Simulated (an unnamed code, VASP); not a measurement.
**One calculation of BN, two programs**

```
B N
1.0
     2.55394    0.00000    0.00000
    -1.27697    2.21178    0.00000
     0.00000    0.00000    4.22685
B N
2 2
Direct
  0.66667 0.33333 0.98789
  0.33333 0.66667 0.49972
  0.66667 0.33333 0.62528
  0.33333 0.66667 0.12528
```

Alike in both runs: task single point; functional r2SCAN; k mesh 12 × 12 × 6; occupations gaussian, width 0.05 eV; no spin polarisation.

|  | VASP | unnamed code |
| --- | --- | --- |
| version | VASP 6.6.1 | unnamed code |
| potentials or method | VASP PAW PBE potentials, release 64 (B_h, N_h) | scalar-relativistic, plane waves, PAW |
| plane-wave cutoff (eV) | 1460 | 500 |
| valence electrons in the cell | 16 | 16 |

|  | VASP | unnamed code | unnamed code less VASP |
| --- | --- | --- | --- |
| gap on the k mesh at the Fermi level (eV) | 5.29 | 5.30 | +0.016 |
| least direct gap on the mesh (eV) | 8.68 | 8.69 | +0.006 |
| pressure (GPa) | -5.0 | -4.6 | +0.45 |
| traceless stress, the component that is largest in VASP (GPa) | -0.36 | -0.39 | -0.026 |
| rms of the force components (eV/Å) | 0.641 | 0.641 | 0.0000 |

VASP's potentials were made for PBE, not for r2SCAN. Atom by atom the forces differ by 0.000 eV/Å (rms over components). With one functional, cell and mesh, what is left measures potentials, basis and numerics.

Time and hardware:

- unnamed code: 11 s of wall time on 2 threads of an Intel Xeon at 2.5 GHz (Skylake/Cascade Lake), started by `dft run input.yaml --threads 2 --pin off --max-ram 5120MiB --backend cpu --events-out ev --progress --plain --runs-dir out`.

Each time is that of a single run on a host shared with other jobs, which can slow it. A run may also have computed things that aren't shown. The unnamed code was a development build. These times show the scale of the cost.
